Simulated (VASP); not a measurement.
# Si63Ge (a cell with a defect) in VASP: single point with PBEsol

Aim: the single point of Si63Ge (a cell with a defect) with PBEsol.

All numbers are computed with VASP 6.6.1; they aren't measurements. Logs are shortened: lines on timing, memory, paths and dates and some standing lists are left out, and cuts for length are marked.

## Step 1: The cell of the first run

The cell holds a defect, 64 atoms: a = 10.866 Å, b = 10.866 Å, c = 10.866 Å, α = 90.00°, β = 90.00°, γ = 90.00°.

## Step 2: Single point, PBEsol

File INCAR:

```
ALGO = Normal ; EDIFF = 1E-6
ENCUT = 410 ; GGA = PS
GGA_COMPAT = False ; ISIF = 2
ISMEAR = -1 ; LASPH = True
LCHARG = False ; LREAL = Auto
LWAVE = False ; NBANDS = 171
NELM = 120 ; PREC = Accurate
SIGMA = 0.05
```

File KPOINTS:

```
k-points
0
Gamma
  1 1 1
```

File POSCAR:

```
Si63Ge
1.0
   10.8655790000      0.0000000000      0.0000000000
    0.0000000000     10.8655790000      0.0000000000
    0.0000000000      0.0000000000     10.8655790000
Si Ge
63 1
Direct
    0.0000970000      0.9999610000      0.0003170000
    0.0000590000      0.9998930000      0.5003790000
    0.0000760000      0.4999770000      0.0005550000
    0.9999980000      0.4999040000      0.5004170000
    0.5002390000      0.9998860000      0.0002360000
    0.5000150000      0.9999670000      0.4999830000
    0.4999410000      0.4999460000      0.0001390000
    0.1250360000      0.1250200000      0.1256670000
    0.1250410000      0.1248920000      0.6253830000
    0.1250350000      0.6252340000      0.1252860000
    0.1249660000      0.6250140000      0.6257060000
    0.6253760000      0.1248010000      0.1250900000
    0.6249380000      0.1249480000      0.6255200000
    0.6249000000      0.6249100000      0.1257000000
    0.6271800000      0.6269980000      0.6273890000
    0.2498760000      0.2496520000      0.0004380000
    0.2497500000      0.2492870000      0.5000640000
    0.2501340000      0.7497220000      0.0002200000
    0.2494360000      0.7502420000      0.5005430000
    0.7501860000      0.2498990000      0.0002260000
    0.7503250000      0.2494430000      0.5005230000
    0.7499430000      0.7497440000      0.0007890000
    0.7506790000      0.7504210000      0.5005050000
    0.3749820000      0.3752080000      0.1251400000
    0.3731910000      0.3734010000      0.6269870000
    0.3751150000      0.8754630000      0.1249940000
    0.3753180000      0.8751640000      0.6251250000
    0.8752680000      0.3751440000      0.1252760000
    0.8749540000      0.3753200000      0.6255120000
    0.8751380000      0.8751720000      0.1255120000
    0.8754460000      0.8755660000      0.6255690000
    0.2499570000      0.9998220000      0.2503610000
    0.2501990000      0.9999220000      0.7503120000
    0.2495390000      0.4999500000      0.2499750000
    0.2494720000      0.4997960000      0.7509980000
    0.7500640000      0.0000500000      0.2504760000
    0.7498110000      0.9999860000      0.7504820000
    0.7502620000      0.4997580000      0.2501070000
    0.7505770000      0.5001760000      0.7511680000
    0.3753690000      0.1250390000      0.3750370000
    0.3753500000      0.1248810000      0.8756460000
    0.3733900000      0.6268620000      0.3736800000
    0.3753110000      0.6251230000      0.8751530000
    0.8755100000      0.1249650000      0.3756080000
    0.8753120000      0.1251300000      0.8753040000
    0.8752640000      0.6250740000      0.3754280000
    0.8755950000      0.6252780000      0.8759800000
    0.9999410000      0.2500630000      0.2503690000
    0.0000230000      0.2500210000      0.7501500000
    0.9999920000      0.7499780000      0.2503320000
    0.9998730000      0.7501720000      0.7505150000
    0.5000130000      0.2495940000      0.2494660000
    0.4997550000      0.2497470000      0.7506850000
    0.4997710000      0.7506670000      0.2498460000
    0.5000610000      0.7505710000      0.7506600000
    0.1251400000      0.3751630000      0.3755980000
    0.1248910000      0.3748910000      0.8758640000
    0.1249640000      0.8752200000      0.3755130000
    0.1254180000      0.8750970000      0.8754860000
    0.6267080000      0.3729670000      0.3736810000
    0.6251830000      0.3750560000      0.8754910000
    0.6253660000      0.8749450000      0.3754670000
    0.6254790000      0.8750360000      0.8757630000
    0.5001620000      0.5002350000      0.5004700000
```

Potentials or basis: VASP PAW PBE potentials, release 64 (Si, Ge_d).

Run with:

```sh
> cat potpaw_PBE.64/Si/POTCAR potpaw_PBE.64/Ge_d/POTCAR > POTCAR
> mpirun -np 1 vasp_gam > vasp.out
```

OUTCAR:

```text
EDIFF = 1E-6
   ENCUT = 410
   GGA = PS
   ISIF = 2
   ISMEAR = -1
   LASPH = True
   LREAL = Auto
   NELM = 120
   PREC = Accurate

 ion  position               nearest neighbor table
   1  0.000  1.000  0.000-  30 2.35  45 2.35  59 2.35   8 2.35
   2  0.000  1.000  0.500-  31 2.35  44 2.35  58 2.35   9 2.35
   3  0.000  0.500  0.001-  47 2.35  28 2.35  57 2.35  10 2.35
   4  1.000  0.500  0.500-  56 2.35  29 2.35  46 2.35  11 2.35
   5  0.500  1.000  0.000-  26 2.35  41 2.35  63 2.35  12 2.35
   6  0.500  1.000  0.500-  27 2.35  40 2.35  62 2.35  13 2.36
[... 56 lines left out ...]
  63  0.625  0.875  0.876-   5 2.35  37 2.35  22 2.35  55 2.35
  64  0.500  0.500  0.500-  42 2.39  25 2.39  60 2.39  15 2.39

  LATTYP: Found a simple cubic cell.
 ALAT       =    10.8655790000

  Lattice vectors:

 A1 = (  10.8655790000,   0.0000000000,   0.0000000000)
 A2 = (   0.0000000000,  10.8655790000,   0.0000000000)
 A3 = (   0.0000000000,   0.0000000000,  10.8655790000)

Analysis of symmetry for initial positions (statically):
=====================================================================
 Subroutine PRICEL returns:
 Original cell was already a primitive cell.

 Routine SETGRP: Setting up the symmetry group for a
 simple cubic supercell.

 Subroutine GETGRP returns: Found  1 space group operations
 (whereof  1 operations were pure point group operations)
 out of a pool of 48 trial point group operations.

The static configuration has the point symmetry C_1 .

Analysis of symmetry for dynamics (positions and initial velocities):
=====================================================================
 Subroutine PRICEL returns:
 Original cell was already a primitive cell.

 Routine SETGRP: Setting up the symmetry group for a
 simple cubic supercell.

 Subroutine GETGRP returns: Found  1 space group operations
 (whereof  1 operations were pure point group operations)
 out of a pool of 48 trial point group operations.

The dynamic configuration has the point symmetry C_1 .

 Subroutine INISYM returns: Found  1 space group operations
 (whereof  1 operations are pure point group operations),
 and found     1 'primitive' translations

----------------------------------------------------------------------------------------

                                     Primitive cell

  volume of cell :    1282.7990

  direct lattice vectors                    reciprocal lattice vectors
    10.865579000  0.000000000  0.000000000     0.092033752  0.000000000  0.000000000
     0.000000000 10.865579000  0.000000000     0.000000000  0.092033752  0.000000000
     0.000000000  0.000000000 10.865579000     0.000000000  0.000000000  0.092033752

  length of vectors
    10.865579000 10.865579000 10.865579000     0.092033752  0.092033752  0.092033752

  position of ions in fractional coordinates (direct lattice)
     0.000097000  0.999961000  0.000317000
     0.000059000  0.999893000  0.500379000
     0.000076000  0.499977000  0.000555000
     0.999998000  0.499904000  0.500417000
     0.500239000  0.999886000  0.000236000
     0.500015000  0.999967000  0.499983000
[... 56 lines left out ...]
     0.625479000  0.875036000  0.875763000
     0.500162000  0.500235000  0.500470000

  ion indices of the primitive-cell ions
   primitive index   ion index
                 1           1
                 2           2
                 3           3
                 4           4
                 5           5
                 6           6
[... 56 lines left out ...]
                63          63
                64          64

----------------------------------------------------------------------------------------

 KPOINTS: k-points

Automatic generation of k-mesh.
 Grid dimensions read from file:
 generate k-points for:    1    1    1

 Generating k-lattice:

  Cartesian coordinates                     Fractional coordinates (reciprocal lattice)
     0.092033752  0.000000000  0.000000000     1.000000000  0.000000000  0.000000000
     0.000000000  0.092033752  0.000000000     0.000000000  1.000000000  0.000000000
     0.000000000  0.000000000  0.092033752     0.000000000  0.000000000  1.000000000

  Length of vectors
     0.092033752  0.092033752  0.092033752

  Shift w.r.t. Gamma in fractional coordinates (k-lattice)
     0.000000000  0.000000000  0.000000000

 Subroutine IBZKPT returns following result:
 ===========================================

 Found      1 irreducible k-points:

 Following reciprocal coordinates:
            Coordinates               Weight
  0.000000  0.000000  0.000000      1.000000
   k-points           NKPTS =      1   k-points in BZ     NKDIM =      1   number of bands    NBANDS=    171
   number of dos      NEDOS =    301   number of ions     NIONS =     64
   total plane-waves  NPLWV = 373248
   dimension x,y,z NGX =    72 NGY =   72 NGZ =   72
   dimension x,y,z NGXF=   144 NGYF=  144 NGZF=  144
   ions per type =              63   1
   NGX,Y,Z   is equivalent  to a cutoff of  11.02, 11.02, 11.02 a.u.
   NGXF,Y,Z  is equivalent  to a cutoff of  22.03, 22.03, 22.03 a.u.
 SYSTEM =  unknown system
   PREC   = accura    normal or accurate (medium, high low for compatibility)
   ISTART =      0    job   : 0-new  1-cont  2-samecut
   ICHARG =      2    charge: 1-file 2-atom 10-const
   ISPIN  =      1    spin polarized calculation?
   LNONCOLLINEAR =      F non collinear calculations
   LSORBIT =      F    spin-orbit coupling
   LASPH  =      T    aspherical Exc in radial PAW
   ENCUT  =  410.0 eV  30.13 Ry    5.49 a.u.  17.94 17.94 17.94*2*pi/ulx,y,z
   NELM   =    120;   NELMIN=  2; NELMDL= -5     # of ELM steps
   EDIFF  = 0.1E-05   stopping-criterion for ELM
   LREAL  =      T    real-space projection
   EDIFFG = 0.1E-04   stopping-criterion for IOM
   NSW    =      0    number of steps for IOM
   IBRION =     -1    ionic relax: 0-MD 1-quasi-New 2-CG
   NFREE  =      0    steps in history (QN), initial steepest desc. (CG)
   ISIF   =      2    stress and relaxation
   ISYM   =      2    0-nonsym 1-usesym 2-fastsym
   POTIM  = 0.5000    time-step for ionic-motion
   TEBEG  =    0.0;   TEEND  =   0.0 temperature during run
   PSTRESS=    0.0 pullay stress
   NELECT =     266.0000    total number of electrons
   NUPDOWN=      -1.0000    fix difference up-down
   EMIN   =  10.00;   EMAX   =-10.00  energy-range for DOS
   EFERMI =   0.00;   METHOD = LEGACY
   ISMEAR =    -1;   SIGMA  =   0.05  broadening in eV -4-tet -1-fermi 0-gaus
   EFERMI_NEDOS =   21; number of points for ismear=-14 and -15
   IALGO  =     38    algorithm
   IMIX   =      4    mixing-type and parameters
     AMIX     =   0.40;   BMIX     =  1.00
     AMIX_MAG =   1.60;   BMIX_MAG =  1.00
  volume/ion in A,a.u.               =      20.04       135.26
  Fermi-wavevector in a.u.,A,eV,Ry     =   0.968982  1.831111 12.774873  0.938927
  Thomas-Fermi vector in A             =   2.098997
   LORBIT       =      0    0 simple, 1 ext, 2 COOP (PROOUT), +10 PAW based schemes
   GGA     = PS    functional components
   LHFCALC =     F    Hartree Fock is set to
   AEXX    =    0.0000 exact exchange contribution
   IVDW    =     0    specifies the selected vdW correction
   LEPSILON=     F    determine dielectric tensor
   LRPA    =     F    only Hartree local field effects (RPA)
 non-spin polarized calculation
  energy-cutoff  :      410.00
  volume of cell :     1282.80
 maximum number of plane-waves:     12056
 NGX is ok and might be reduce to    70

 number of electron     265.9999984 magnetization

 Free energy of the ion-electron system (eV)
  ---------------------------------------------------
  ext. energy  EPLUGINS =         0.00000000
  ---------------------------------------------------
  free energy    TOTEN  =      -359.75959461 eV

  energy without entropy =     -359.73760543  energy(sigma->0) =     -359.74860002

 E-fermi :   6.0954     XC(G=0):  -9.5434

 val. band max:        5.8506342960   @ k =   0.0000   0.0000   0.0000
 cond. band min:       6.3493425444   @ k =   0.0000   0.0000   0.0000
 fundamental gap:      0.4987082484
 Fermi energy:         6.0954288136

 k-point     1 :       0.0000    0.0000    0.0000
  band No.  band energies     occupation
      1     -18.2026      2.00000
      2     -18.2024      2.00000
      3     -18.2021      2.00000
      4     -18.1764      2.00000
      5     -18.1764      2.00000
      6      -6.1902      2.00000
[... 137 lines left out ...]
    144       6.8505      0.00000
    145       6.8510      0.00000
 [bands above 145 left out]

------------------------ aborting loop because EDIFF is reached ----------------------------------------

  FORCE on cell =-STRESS in cart. coord.  units (eV):
  Direction    XX          YY          ZZ          XY          YZ          ZX
  --------------------------------------------------------------------------------------
  -------------------------------------------------------------------------------------
  Total        9.2414314      9.2428084      9.2460265     -0.3046703     -0.6358615     -0.4829958
  in kB       11.5422693     11.5439891     11.5480085     -0.3805240     -0.7941718     -0.6032472
  external PRESSURE =      11.5447556 kB  Pullay stress =       0.0000000 kB

 VOLUME and BASIS-vectors are now :
 -----------------------------------------------------------------------------
  energy-cutoff  :      410.00
  volume of cell :     1282.80
      direct lattice vectors                 reciprocal lattice vectors
    10.865579000  0.000000000  0.000000000     0.092033752  0.000000000  0.000000000
     0.000000000 10.865579000  0.000000000     0.000000000  0.092033752  0.000000000
     0.000000000  0.000000000 10.865579000     0.000000000  0.000000000  0.092033752

 POSITION                                       TOTAL-FORCE (eV/Angst)
 -----------------------------------------------------------------------------------
      0.00105     10.86516      0.00344         0.019490      0.014935      0.013556
      0.00064     10.86442      5.43691         0.034383      0.034353      0.012568
      0.00083      5.43254      0.00603         0.029676      0.016692      0.011316
     10.86556      5.43175      5.43732         0.017517      0.032057      0.018176
      5.43539     10.86434      0.00256         0.025637      0.022017      0.008909
      5.43295     10.86522      5.43260         0.039482      0.017709      0.024221
[... 56 lines left out ...]
      6.79619      9.50777      9.51567        -0.042370     -0.020857     -0.010493
      5.43455      5.43534      5.43790         0.020870     -0.006880      0.000325
 -----------------------------------------------------------------------------------
    total drift:                                0.010067      0.002426      0.058123

  FREE ENERGIE OF THE ION-ELECTRON SYSTEM (eV)
  ---------------------------------------------------
  free  energy   TOTEN  =      -359.7595946076 eV

  energy  without entropy=     -359.7376054322  energy(sigma->0) =     -359.74860002
```

Wall time 3.3 min (1 thread of Intel Xeon (Emerald Rapids), shared host); peak memory 0.7 GiB.

What came out:

- Free energy: -359.7596 eV
- Pressure: 1.2 GPa
- Largest force: 0.054 eV/Å

Forces in eV/Å, atoms in the order of the input:
```
Si   0.019  0.015  0.014
Si   0.034  0.034  0.013
Si   0.030  0.017  0.011
Si   0.018  0.032  0.018
Si   0.026  0.022  0.009
Si   0.039  0.018  0.024
Si   0.030  0.027  0.023
Si  -0.018 -0.016 -0.011
Si  -0.012 -0.025 -0.007
Si  -0.021 -0.031 -0.006
Si  -0.020 -0.016 -0.005
Si  -0.023 -0.012 -0.007
Si  -0.029 -0.004 -0.012
Si  -0.026 -0.015 -0.013
Si  -0.034 -0.031 -0.019
Si   0.031  0.020  0.013
Si   0.008  0.022  0.027
Si   0.028  0.038  0.016
Si   0.023  0.021 -0.002
Si   0.021  0.020  0.017
Si   0.032  0.008  0.009
Si   0.033  0.019  0.010
Si   0.034  0.024  0.014
Si  -0.027 -0.028 -0.002
Si  -0.010 -0.003 -0.018
Si  -0.034 -0.030 -0.013
Si  -0.042 -0.020  0.000
Si  -0.026 -0.023 -0.014
Si  -0.022 -0.033 -0.012
Si  -0.027 -0.022 -0.010
Si  -0.043 -0.030 -0.009
Si   0.021  0.024  0.010
Si   0.024  0.025  0.010
Si   0.019  0.030  0.006
Si   0.013  0.016  0.005
Si   0.033  0.018  0.017
Si   0.046  0.022  0.012
Si   0.033  0.021  0.013
Si   0.025  0.024  0.015
Si  -0.032 -0.013 -0.019
Si  -0.040 -0.020 -0.014
Si  -0.019 -0.014 -0.004
Si  -0.028 -0.024 -0.011
Si  -0.037 -0.017 -0.022
Si  -0.030 -0.020 -0.023
Si  -0.035 -0.027 -0.014
Si  -0.040 -0.020 -0.015
Si   0.026  0.026  0.022
Si   0.020  0.027  0.015
Si   0.024  0.031  0.011
Si   0.042  0.022  0.013
Si   0.024  0.008  0.002
Si   0.035  0.008  0.017
Si   0.028  0.011  0.015
Si   0.040  0.029  0.016
Si  -0.014 -0.041 -0.030
Si  -0.024 -0.024 -0.020
Si  -0.021 -0.033 -0.014
Si  -0.026 -0.028 -0.022
Si  -0.024  0.012  0.008
Si  -0.020 -0.025 -0.025
Si  -0.030 -0.017 -0.021
Si  -0.042 -0.021 -0.010
Ge   0.021 -0.007  0.000
```

Caveat: the k points lie up to 0.58 Å⁻¹ apart; the PAW data sets were made with another functional, which shifts forces and pressure a little.
